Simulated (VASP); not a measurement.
Write the native input for VASP 6.6.1 that does the following.

```
Task                   : single point
Functional             : r2SCAN
Potentials or basis    : VASP PAW PBE potentials, release 64 (Ni)
Cutoff                 : 660 eV
k mesh                 : 7 × 14 × 14
Occupations            : fermi-dirac, width 0.1 eV
Spin                   : collinear spin, ferromagnetic start
Starting moments       : [2.0, 2.0] μB
Dipole correction      : no
Further INCAR settings : ALGO = Normal; EDIFF = 1e-06; NBANDS = 21
```

Ni:

```
CELL_PARAMETERS angstrom
0.00000 3.51710 3.51710
1.75855 0.00000 1.75855
1.75855 1.75855 0.00000
ATOMIC_POSITIONS crystal
Ni 0.00000 0.00000 0.00000
Ni 0.50000 0.00000 0.00000
```

One way to write it, as run:

POSCAR

```
Ni
1.0
    0.0000000000      3.5171000000      3.5171000000
    1.7585500000      0.0000000000      1.7585500000
    1.7585500000      1.7585500000      0.0000000000
Ni
2
Direct
    0.0000000000      0.0000000000      0.0000000000
    0.5000000000      0.0000000000      0.0000000000
```

INCAR.step1

```
SYSTEM = Ni
ALGO = Normal
EDIFF = 1E-5
ENCUT = 660
GGA = PE
GGA_COMPAT = .False.
ISMEAR = -1
ISPIN = 2
LASPH = .True.
LCHARG = .False.
LMAXMIX = 4
LREAL = .False.
LWAVE = .True.
MAGMOM = 2 2
NBANDS = 21
NELM = 200
PREC = Accurate
SIGMA = 0.1
```

INCAR.step2

```
SYSTEM = Ni
ALGO = Normal
EDIFF = 1E-6
ENCUT = 660
GGA_COMPAT = .False.
ISIF = 2
ISMEAR = -1
ISPIN = 2
ISTART = 1
LASPH = .True.
LCHARG = .False.
LMAXMIX = 4
LMIXTAU = .True.
LORBIT = 11
LREAL = .False.
LWAVE = .False.
MAGMOM = 2 2
METAGGA = R2SCAN
NBANDS = 21
NELM = 200
PREC = Accurate
SIGMA = 0.1
```

KPOINTS

```
k-points
0
Gamma
  7 14 14
  0 0 0
```

Potentials or basis: VASP PAW PBE potentials, release 64 (Ni).

Launch:

```console
$ cat potpaw_PBE.64/Ni/POTCAR > POTCAR
$ cp INCAR.step1 INCAR
$ mpirun -np 1 vasp_std > vasp.out
$ cp INCAR.step2 INCAR
$ mpirun -np 1 vasp_std > vasp.out
```

It gave:

```
Pressure                                              : -6.2 GPa
Net moment                                            : 1.48 μB per cell
Site moments                                          : Ni +0.76 μB
Valence electrons inside the program's atomic spheres : Ni 9.35
```

Caveat: the cell stands under tension; the PAW data sets were made with another functional, which shifts forces and pressure a little.

Run time: 21 min on 1 thread of Oxide Virtual Turin-like Processor (shared host), peak memory 0.25 GiB.
